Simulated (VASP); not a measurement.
# BaSr in VASP: a series of runs

The runs below take BaSr through single point, with PBEsol.

Everything below comes from runs of VASP 6.6.1. Logs are shortened: lines on timing, memory, paths and dates and some standing lists are left out, and cuts for length are marked.

## Step 1: The cell of the first run

The cell holds a slab with vacuum, 4 atoms: a = 4.278 Å, b = 6.921 Å, c = 16.096 Å, α = 90.00°, β = 90.00°, γ = 90.00°.

## Step 2: Single point, PBEsol

Contents of INCAR:

```
SYSTEM = BaSr
  ALGO = Normal
  DIPOL = 0.5 0.5 0.500
  EDIFF = 1E-6
  ENCUT = 520
  GGA = PS
  IDIPOL = 3
  ISIF = 2
  ISMEAR = 1
  LASPH = .TRUE.
  LCHARG = .FALSE.
  LDIPOL = .TRUE.
  LREAL = .FALSE.
  LWAVE = .FALSE.
  NBANDS = 28
  NELM = 60
  PREC = Accurate
  SIGMA = 0.1
```

Contents of KPOINTS:

```
k-points
0
G
  4 3 1
  0 0 0
```

Contents of POSCAR:

```
BaSr
1.0
    4.2783540000      0.0000000000      0.0000000000
    0.0000000000      6.9208260000      0.0000000000
    0.0000000000      0.0000000000     16.0963522855
Ba Sr
2 2
Direct
    0.0000000000      0.0000000000      0.3106293843
    0.6876068858      0.0000000000      0.5631235386
    0.3438034429      0.5000000000      0.4368764614
    0.0314103287      0.5000000000      0.6893706157
```

Potentials or basis: VASP PAW PBE potentials, release 64 (Ba_sv, Sr_sv).

Started as:

```console
$ cat potpaw_PBE.64/Ba_sv/POTCAR potpaw_PBE.64/Sr_sv/POTCAR > POTCAR
$ mpirun -np 1 vasp_std > vasp.out
```

OUTCAR:

```text
SYSTEM = BaSr
   EDIFF = 1E-6
   ENCUT = 520
   GGA = PS
   ISIF = 2
   ISMEAR = 1
   LASPH = .TRUE.
   LREAL = .FALSE.
   NELM = 60
   PREC = Accurate

 ion  position               nearest neighbor table
   1  0.000  0.000  0.311-   3 4.27   3 4.27   2 4.28   3 4.90   3 4.90
   2  0.688  0.000  0.563-   4 4.27   4 4.27   3 4.27   3 4.27   1 4.28   4 4.90   4 4.90   3 4.90
                             3 4.90
   3  0.344  0.500  0.437-   1 4.27   1 4.27   2 4.27   2 4.27   4 4.28   1 4.90   1 4.90   2 4.90
                             2 4.90   4 5.02
   4  0.031  0.500  0.689-   2 4.27   2 4.27   3 4.28   2 4.90   2 4.90   3 5.02

  LATTYP: Found a simple orthorhombic cell.
 ALAT       =     4.2783540000
 B/A-ratio  =     1.6176375307
 C/A-ratio  =     3.7622768676

  Lattice vectors:

 A1 = (   4.2783540000,   0.0000000000,   0.0000000000)
 A2 = (   0.0000000000,   6.9208260000,   0.0000000000)
 A3 = (   0.0000000000,   0.0000000000,  16.0963522855)

Analysis of symmetry for initial positions (statically):
=====================================================================
 Subroutine PRICEL returns:
 Original cell was already a primitive cell.

 Routine SETGRP: Setting up the symmetry group for a
 simple orthorhombic supercell.

 Subroutine GETGRP returns: Found  2 space group operations
 (whereof  2 operations were pure point group operations)
 out of a pool of  8 trial point group operations.

The static configuration has the point symmetry C_1h.

Analysis of symmetry for dynamics (positions and initial velocities):
=====================================================================
 Subroutine PRICEL returns:
 Original cell was already a primitive cell.

 Routine SETGRP: Setting up the symmetry group for a
 simple orthorhombic supercell.

 Subroutine GETGRP returns: Found  2 space group operations
 (whereof  2 operations were pure point group operations)
 out of a pool of  8 trial point group operations.

The dynamic configuration has the point symmetry C_1h.

 Subroutine INISYM returns: Found  2 space group operations
 (whereof  2 operations are pure point group operations),
 and found     1 'primitive' translations

----------------------------------------------------------------------------------------

                                     Primitive cell

  volume of cell :     476.6089

  direct lattice vectors                    reciprocal lattice vectors
     4.278354000  0.000000000  0.000000000     0.233734749  0.000000000  0.000000000
     0.000000000  6.920826000  0.000000000     0.000000000  0.144491423  0.000000000
     0.000000000  0.000000000 16.096352286     0.000000000  0.000000000  0.062125877

  length of vectors
     4.278354000  6.920826000 16.096352286     0.233734749  0.144491423  0.062125877

  position of ions in fractional coordinates (direct lattice)
     0.000000000  0.000000000  0.310629384
     0.687606886  0.000000000  0.563123539
     0.343803443  0.500000000  0.436876461
     0.031410329  0.500000000  0.689370616

  ion indices of the primitive-cell ions
   primitive index   ion index
                 1           1
                 2           2
                 3           3
                 4           4

----------------------------------------------------------------------------------------

 KPOINTS: k-points

Automatic generation of k-mesh.
 Grid dimensions read from file:
 generate k-points for:    4    3    1

 Generating k-lattice:

  Cartesian coordinates                     Fractional coordinates (reciprocal lattice)
     0.058433687  0.000000000  0.000000000     0.250000000  0.000000000  0.000000000
     0.000000000  0.048163808  0.000000000     0.000000000  0.333333333  0.000000000
     0.000000000  0.000000000  0.062125877     0.000000000  0.000000000  1.000000000

  Length of vectors
     0.058433687  0.048163808  0.062125877

  Shift w.r.t. Gamma in fractional coordinates (k-lattice)
     0.000000000  0.000000000  0.000000000

 Subroutine IBZKPT returns following result:
 ===========================================

 Found      6 irreducible k-points:

 Following reciprocal coordinates:
            Coordinates               Weight
  0.000000  0.000000  0.000000      1.000000
  0.250000  0.000000  0.000000      2.000000
  0.500000  0.000000  0.000000      1.000000
  0.000000  0.333333  0.000000      2.000000
  0.250000  0.333333  0.000000      4.000000
  0.500000  0.333333  0.000000      2.000000
   k-points           NKPTS =      6   k-points in BZ     NKDIM =      6   number of bands    NBANDS=     28
   number of dos      NEDOS =    301   number of ions     NIONS =      4
   total plane-waves  NPLWV = 207360
   dimension x,y,z NGX =    32 NGY =   54 NGZ =  120
   dimension x,y,z NGXF=    64 NGYF=  108 NGZF=  240
   ions per type =               2   2
   NGX,Y,Z   is equivalent  to a cutoff of  12.43, 12.97, 12.39 a.u.
   NGXF,Y,Z  is equivalent  to a cutoff of  24.87, 25.94, 24.79 a.u.
 SYSTEM =  BaSr
   PREC   = accura    normal or accurate (medium, high low for compatibility)
   ISTART =      0    job   : 0-new  1-cont  2-samecut
   ICHARG =      2    charge: 1-file 2-atom 10-const
   ISPIN  =      1    spin polarized calculation?
   LNONCOLLINEAR =      F non collinear calculations
   LSORBIT =      F    spin-orbit coupling
   LASPH  =      T    aspherical Exc in radial PAW
   ENCUT  =  520.0 eV  38.22 Ry    6.18 a.u.   7.95 12.87 29.93*2*pi/ulx,y,z
   NELM   =     60;   NELMIN=  2; NELMDL= -5     # of ELM steps
   EDIFF  = 0.1E-05   stopping-criterion for ELM
   LREAL  =      F    real-space projection
   EDIFFG = 0.1E-04   stopping-criterion for IOM
   NSW    =      0    number of steps for IOM
   IBRION =     -1    ionic relax: 0-MD 1-quasi-New 2-CG
   NFREE  =      0    steps in history (QN), initial steepest desc. (CG)
   ISIF   =      2    stress and relaxation
   ISYM   =      2    0-nonsym 1-usesym 2-fastsym
   POTIM  = 0.5000    time-step for ionic-motion
   TEBEG  =    0.0;   TEEND  =   0.0 temperature during run
   PSTRESS=    0.0 pullay stress
   NELECT =      40.0000    total number of electrons
   NUPDOWN=      -1.0000    fix difference up-down
   EMIN   =  10.00;   EMAX   =-10.00  energy-range for DOS
   EFERMI =   0.00;   METHOD = LEGACY
   ISMEAR =     1;   SIGMA  =   0.10  broadening in eV -4-tet -1-fermi 0-gaus
   EFERMI_NEDOS =   21; number of points for ismear=-14 and -15
   IALGO  =     38    algorithm
   IMIX   =      4    mixing-type and parameters
     AMIX     =   0.40;   BMIX     =  1.00
     AMIX_MAG =   1.60;   BMIX_MAG =  1.00
  volume/ion in A,a.u.               =     119.15       804.08
  Fermi-wavevector in a.u.,A,eV,Ry     =   0.716761  1.354481  6.989935  0.513746
  Thomas-Fermi vector in A             =   1.805265
   LORBIT       =      0    0 simple, 1 ext, 2 COOP (PROOUT), +10 PAW based schemes
   GGA     = PS    functional components
   LHFCALC =     F    Hartree Fock is set to
   AEXX    =    0.0000 exact exchange contribution
   IVDW    =     0    specifies the selected vdW correction
   LEPSILON=     F    determine dielectric tensor
   LRPA    =     F    only Hartree local field effects (RPA)
 non-spin polarized calculation
 Methfessel and Paxton  Order N= 1 SIGMA  =   0.10
  energy-cutoff  :      520.00
  volume of cell :      476.61
 maximum number of plane-waves:     12888
 NGX is ok and might be reduce to    32

 dipolmoment           0.000000      0.000000     -0.107494 electrons x Angstroem

 number of electron      39.9999998 magnetization

 dipolmoment           0.000000      0.000000      0.019929 electrons x Angstroem

 Free energy of the ion-electron system (eV)
  ---------------------------------------------------
  ext. energy  EPLUGINS =         0.00000000
  ---------------------------------------------------
  free energy    TOTEN  =        -6.29170252 eV

  energy without entropy =       -6.30016378  energy(sigma->0) =       -6.29452294

 E-fermi :  -0.3079     XC(G=0):  -4.7140

 val. band max:       -0.3113200453   @ k =   0.2500   0.0000   0.0000
 cond. band min:      -0.2426212321   @ k =   0.5000   0.3333   0.0000
 fundamental gap:      0.0686988132
 Fermi energy:        -0.3078621786

 k-point     1 :       0.0000    0.0000    0.0000
  band No.  band energies     occupation
      1     -37.6573      2.00000
      2     -37.0355      2.00000
      3     -29.8139      2.00000
      4     -29.2914      2.00000
      5     -19.6619      2.00000
      6     -19.6391      2.00000
[... 20 lines left out ...]
     27       0.7816     -0.00000
     28       0.9946     -0.00000

 k-point     2 :       0.2500    0.0000    0.0000
  band No.  band energies     occupation
      1     -37.6551      2.00000
      2     -37.0332      2.00000
      3     -29.8028      2.00000
      4     -29.2800      2.00000
      5     -19.6571      2.00000
      6     -19.6343      2.00000
[... 20 lines left out ...]
     27       0.8423     -0.00000
     28       0.8809     -0.00000

 k-point     3 :       0.5000    0.0000    0.0000
  band No.  band energies     occupation
      1     -37.6530      2.00000
      2     -37.0310      2.00000
      3     -29.7917      2.00000
      4     -29.2686      2.00000
      5     -19.6525      2.00000
      6     -19.6324      2.00000
[... 20 lines left out ...]
     27       0.5390     -0.00000
     28       0.9207     -0.00000

 k-point     4 :       0.0000    0.3333    0.0000
  band No.  band energies     occupation
      1     -37.6573      2.00000
      2     -37.0355      2.00000
      3     -29.8139      2.00000
      4     -29.2914      2.00000
      5     -19.6620      2.00000
      6     -19.6390      2.00000
[... 20 lines left out ...]
     27       0.7758     -0.00000
     28       0.8430     -0.00000

 k-point     5 :       0.2500    0.3333    0.0000
  band No.  band energies     occupation
      1     -37.6551      2.00000
      2     -37.0332      2.00000
      3     -29.8028      2.00000
      4     -29.2800      2.00000
      5     -19.6572      2.00000
      6     -19.6342      2.00000
[... 20 lines left out ...]
     27       0.8268     -0.00000
     28       0.9455     -0.00000

 k-point     6 :       0.5000    0.3333    0.0000
  band No.  band energies     occupation
      1     -37.6530      2.00000
      2     -37.0310      2.00000
      3     -29.7917      2.00000
      4     -29.2686      2.00000
      5     -19.6526      2.00000
      6     -19.6325      2.00000
[... 20 lines left out ...]
     27       0.8192     -0.00000
     28       0.9861     -0.00000

------------------------ aborting loop because EDIFF is reached ----------------------------------------

 vacuum level on the upper side and lower side of the slab       (xc-potential included)        -0.774        -1.066

  FORCE on cell =-STRESS in cart. coord.  units (eV):
  Direction    XX          YY          ZZ          XY          YZ          ZX
  --------------------------------------------------------------------------------------
  -------------------------------------------------------------------------------------
  Total       -0.8318527     -2.1598263     -1.3463206      0.0000000      0.0000000      0.3302030
  in kB       -2.7963717     -7.2605127     -4.5258168      0.0000000      0.0000000      1.1100166
  external PRESSURE =      -4.8609004 kB  Pullay stress =       0.0000000 kB

 VOLUME and BASIS-vectors are now :
 -----------------------------------------------------------------------------
  energy-cutoff  :      520.00
  volume of cell :      476.61
      direct lattice vectors                 reciprocal lattice vectors
     4.278354000  0.000000000  0.000000000     0.233734749  0.000000000  0.000000000
     0.000000000  6.920826000  0.000000000     0.000000000  0.144491423  0.000000000
     0.000000000  0.000000000 16.096352286     0.000000000  0.000000000  0.062125877

 POSITION                                       TOTAL-FORCE (eV/Angst)
 -----------------------------------------------------------------------------------
      0.00000      0.00000      5.00000        -0.076632      0.000000      0.099612
      2.94183      0.00000      9.06423        -0.162109      0.000000     -0.088527
      1.47091      3.46041      7.03212         0.113344      0.000000      0.208748
      0.13438      3.46041     11.09635         0.125396      0.000000     -0.219834
 -----------------------------------------------------------------------------------
    total drift:                                0.000027      0.000000      0.000316

  FREE ENERGIE OF THE ION-ELECTRON SYSTEM (eV)
  ---------------------------------------------------
  free  energy   TOTEN  =        -6.2917025162 eV

  energy  without entropy=       -6.3001637758  energy(sigma->0) =       -6.29452294

 vacuum level on the upper side and lower side of the slab         1.412         1.101
```

Wall time 2.5 min (1 thread of Intel Xeon Platinum 8375C at 2.90GHz (Ice Lake), shared host); peak memory 0.51 GiB.

What came out:

```yaml
Free_energy: -6.2917 eV
Largest_force: 0.253 eV/Å
Band_gap_on_the_k_mesh: zero (bands 20 and 21 overlap by 0.11 eV)
```

Forces in eV/Å, atoms in the order of the input:
```
Ba  -0.077  0.000  0.100
Ba  -0.162  0.000 -0.089
Sr   0.113  0.000  0.209
Sr   0.125  0.000 -0.220
```

Levels at points of the mesh, in eV from the Fermi level:
```
           k point  band 17  band 18  band 19  band 20  band 21  band 22  band 23  band 24
(0.00, 0.00, 0.00)    -2.89    -1.90    -0.74    -0.53     0.19     0.25     0.43     0.67
(0.50, 0.00, 0.00)    -0.90    -0.68    -0.37    -0.17    -0.11     0.16     0.45     0.59
```

Caveat: the k points lie up to 0.37 Å⁻¹ apart; the PAW data sets were made with another functional, which shifts forces and pressure a little; spin-orbit coupling is left out, which moves the levels of the heavy elements.

## Step 3: Single point, PBEsol

This run uses another cell than the first one.

Contents of INCAR:

```
SYSTEM = BaSr
PREC = Accurate ; ENCUT = 520
EDIFF = 1E-6 ; ISMEAR = 1
SIGMA = 0.1 ; LREAL = .False.
LASPH = .True. ; NELM = 80
ALGO = Normal ; ISIF = 2
LWAVE = .False. ; LCHARG = .False.
LDIPOL = .True. ; IDIPOL = 3
DIPOL = 0.5 0.5 0.500 ; GGA = PS
NBANDS = 28
```

Contents of KPOINTS:

```
regular mesh
0
Gamma
  4 3 1
  0 0 0
```

Contents of POSCAR:

```
BaSr
1.0
    4.2783540000      0.0000000000      0.0000000000
    0.0000000000      6.9208260000      0.0000000000
    0.0000000000      0.0000000000     19.0963522855
Ba Sr
2 2
Direct
    0.0000000000      0.0000000000      0.3403791417
    0.6876068858      0.0000000000      0.5532069528
    0.3438034429      0.5000000000      0.4467930472
    0.0314103287      0.5000000000      0.6596208583
```

Potentials or basis: VASP PAW PBE potentials, release 64 (Ba_sv, Sr_sv).

Started as:

```console
$ cat potpaw_PBE.64/Ba_sv/POTCAR potpaw_PBE.64/Sr_sv/POTCAR > POTCAR
$ mpirun -np 1 vasp_std > vasp.out
```

It took 3.5 min on 1 thread of Intel Xeon Platinum 8375C at 2.90GHz (Ice Lake), shared host; peak memory 0.56 GiB.

It converged, with:

- Free energy: -6.2869 eV
- Largest force: 0.256 eV/Å
- Band gap on the k mesh: zero (bands 20 and 21 overlap by 0.11 eV)

Forces on the atoms (eV/Å):
```
Ba  -0.076  0.000  0.104
Ba  -0.163  0.000 -0.089
Sr   0.114  0.000  0.209
Sr   0.125  0.000 -0.224
```

Levels at points of the mesh, in eV from the Fermi level:
```tsv
k point	band 16	band 17	band 18	band 19	band 20	band 21	band 22	band 23	band 24	band 25
(0.00, 0.00, 0.00)	-13.95	-2.89	-1.91	-0.74	-0.52	0.19	0.25	0.41	0.67	0.73
(0.50, 0.00, 0.00)	-14.10	-0.90	-0.68	-0.37	-0.17	-0.12	0.16	0.45	0.59	0.65
```

Caveat: the k points lie up to 0.37 Å⁻¹ apart; the PAW data sets were made with another functional, which shifts forces and pressure a little; spin-orbit coupling is left out, which moves the levels of the heavy elements.

(Continued in part 2 of 2.)

The gap in the log of VASP goes by the Fermi energy; the results here count the filled bands.